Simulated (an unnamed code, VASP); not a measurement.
## Cu: VASP beside the unnamed code

```
Cu
1.0
     2.51953    0.00000    0.00000
    -1.25976    2.18198    0.00000
     0.00000    0.00000    8.23326
Cu
4
Cartesian
  0.0000 0.0000 0.0000
  0.0000 1.4547 2.0583
  0.0000 0.0000 4.1166
  1.2598 0.7273 6.1749
```

Alike in both runs: functional PBE; dispersion D3(BJ); k mesh 18 × 18 × 6; occupations gaussian, width 0.1 eV; no spin polarisation.

The unnamed code relaxed the structure, and its values are those at the end. VASP's run is a single point on that final structure, the one shown.

|  | VASP | unnamed code |
| --- | --- | --- |
| version | VASP 6.6.1 | unnamed code |
| potentials or method | VASP PAW PBE potentials, release 64 (Cu) | scalar-relativistic, plane waves, PAW |
| plane-wave cutoff (eV) | 520 | 420 |
| valence electrons in the cell | 44 | 76 |

|  | VASP | unnamed code | unnamed code less VASP |
| --- | --- | --- | --- |
| gap on the k mesh at the Fermi level (eV) | none | none | - |
| pressure (GPa) | 0.7 | 0.0 | -0.65 |

A gap of «none» marks a metal or a gap that the smearing closes. VASP's potentials hold 44 valence electrons a cell and the unnamed code's 76, so a difference there can come from the potentials and not from the codes.

Run times:

- unnamed code: 88 s of wall time on 1 thread of an Arm Neoverse V1, started by `dft run input.yaml --threads 1 --pin off --max-ram 2560MiB --backend cpu --events-out ev --progress --plain --runs-dir out`.

Each run was timed once on a host shared with other jobs, which can slow it. The unnamed code's time covers its whole relaxation, of 5 steps. The unnamed code was a development build. These times show the scale of the cost.
